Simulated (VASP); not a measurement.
The system is ErC3.

```xyz
4
Lattice="3.4471 1.9902 1.4014 -3.4471 1.9902 1.4014 0.0000 -3.9804 1.4014" Properties=species:S:1:pos:R:3 pbc="T T T"
Er    0.0000    0.0000    0.0000
C     1.7291   -0.9983    1.4349
C     0.0000    1.9966    1.4349
C    -1.7291   -0.9983    1.4349
```

The cell was generated, and may not be a known phase.

```yaml
Program: VASP 6.6.1
Task: relaxation of cell and atoms
Functional: PBE
Potentials_or_basis: VASP PAW PBE potentials, release 64 (Er_3, C), 4f in core
Cutoff: 600 eV
k_mesh: 6 × 6 × 6
Occupations: gaussian, width 0.2 eV
Spin: no spin polarisation
```

At the start: pressure -13.3 GPa; volume 14.42 Å³/atom.

Q: Where does the relaxation end?

A: Over 5 steps the energy falls by 94.8 meV/atom and the volume is 12.49 Å³/atom (-13.4 %); space group Im-3m (No. 229, to 0.1 Å) before and after.

The path:
```csv
step,energy change (eV),largest force (eV/Å),pressure (GPa),volume (Å³)
1,0.0000,0.3654,-13.32,57.69
2,-0.3591,0.0317,4.18,48.24
3,-0.3787,0.1137,0.15,49.76
4,-0.3786,0.1222,-0.21,49.91
5,-0.3791,0.0624,-0.29,49.94
```

Final structure:
```
Er C
1.0
     3.28477    1.89646    1.33623
    -3.28477    1.89646    1.33623
     0.00000   -3.79293    1.33623
Er C
1 3
Cartesian
  0.0000 0.0000 0.0189
  1.6373 -0.9453 1.3619
  0.0000 1.8906 1.3619
  -1.6373 -0.9453 1.3619
```

Caveat: an odd number of electrons without spin polarisation forces a metal; a magnetic or distorted state may lie lower; the relaxation stopped at a loose force limit of 0.08 eV/Å, so its end isn't a converged minimum.

Run time: the PBE cell relaxation behind this (4 atoms in its input) took 77 s of wall time on one MPI rank of AMD EPYC 9R45 (Zen 5). The command was `mpirun -np 1 vasp_std > vasp.out`. The host was shared with other jobs.
